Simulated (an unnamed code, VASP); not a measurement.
**One calculation of PtSe2, two programs**

File POSCAR:

```
PtSe2
1.0
    3.7768429078      0.0000000000      0.0000000000
   -1.8884214539      3.2708419042      0.0000000000
    0.0000000000      0.0000000000     30.0620632936
Pt Se
1 2
Direct
    0.0000000000      0.0000000000      0.2993806484
    0.3333333333      0.6666666667      0.3419396799
    0.6666666667      0.3333333333      0.2568216169
```

Contents of INCAR.step1:

```
SYSTEM = PtSe2
  PREC = Accurate
  ENCUT = 520
  EDIFF = 1E-5
  ISMEAR = 0
  SIGMA = 0.01
  LREAL = .FALSE.
  LASPH = .TRUE.
  NELM = 60
  ALGO = Normal
  ISIF = 2
  LWAVE = .TRUE.
  LDIPOL = .TRUE.
  IDIPOL = 3
  DIPOL = 0.5 0.5 0.299
  GGA = PE
  NBANDS = 18
```

INCAR.step2

```
SYSTEM = PtSe2
  PREC = Accurate
  ENCUT = 520
  EDIFF = 1E-7
  ISMEAR = 0
  SIGMA = 0.01
  LREAL = .FALSE.
  LASPH = .TRUE.
  NELM = 60
  ALGO = Normal
  ISIF = 2
  LWAVE = .FALSE.
  LCHARG = .TRUE.
  LDIPOL = .TRUE.
  IDIPOL = 3
  DIPOL = 0.5 0.5 0.299
  GGA = PE
  LHFCALC = .TRUE.
  HFSCREEN = 0.2079
  PRECFOCK = Normal
  LELF = .TRUE.
  LVHAR = .TRUE.
  LVACPOTAV = .TRUE.
  ISTART = 1
  NBANDS = 18
```

KPOINTS

```
Automatic mesh
0
G
  6 6 1
  0 0 0
```

Input for the unnamed code:

```yaml
crystal:
  lattice:
    - [3.7768429078, 0.0, 0.0]
    - [-1.8884214539, 3.2708419042, 0.0]
    - [0.0, 0.0, 30.0620632936]
  atoms:
    - { symbol: Pt, position: [0.0, 0.0, 0.2993806484] }
    - { symbol: Se, position: [0.3333333333, 0.6666666667, 0.3419396799] }
    - { symbol: Se, position: [0.6666666667, 0.3333333333, 0.2568216169] }
  periodic: [true, true, false]
kpoints:
  mp_grid: { grid: [6, 6, 1] }
  band_path:
    path:
      - [0.0, 0.0, 0.0]
      - [0.5, 0.0, 0.0]
      - [0.3333333333, 0.3333333333, 0.0]
      - [0.2, 0.0, 0.0]
      - [0.140625, 0.145833, 0.0]
      - [0.0, 0.234375, 0.0]
    npoints: 1
hamiltonian:
  xc: hse06
scf:
  occupations: { method: fixed }
  n_extra_bands: 4
output:
  forces: true
  stress: true
  eigenvalues: true
```

Change from the starting cell: hydrostatic strain +2.0%.

Alike in both runs: task single point; functional HSE06; k mesh 6 × 6 × 1; no spin polarisation.

|  | VASP | unnamed code |
| --- | --- | --- |
| version | VASP 6.6.1 | unnamed code |
| potentials or method | VASP PAW PBE potentials, release 64 (Pt, Se) | plane waves, PAW |
| plane-wave cutoff (eV) | 520 | 420 |
| occupations | gaussian, width 0.01 eV | fixed |
| valence electrons in the cell | 22 | 50 |

|  | VASP | unnamed code | unnamed code less VASP |
| --- | --- | --- | --- |
| gap on the k mesh at the Fermi level (eV) | 2.27 | 2.29 | +0.014 |
| rms of the force components (eV/Å) | 0.133 | 0.125 | -0.0073 |

Atom by atom the forces differ by 0.007 eV/Å (rms over components). VASP's potentials hold 22 valence electrons a cell and the unnamed code's 50, so a difference there can come from the potentials and not from the codes. The unnamed code's warnings: stress exchange threshold loose, stress scf threshold loose.

Neither program's run includes spin-orbit coupling.

Run times:

- unnamed code: 45 s of wall time on 1 NVIDIA H100 GPU, with 2 threads of an AMD EPYC 7R13 (Zen 3).

Each run was timed once on a shared host, so it is rough. A run may also have computed things that aren't shown. The unnamed code was a development build.
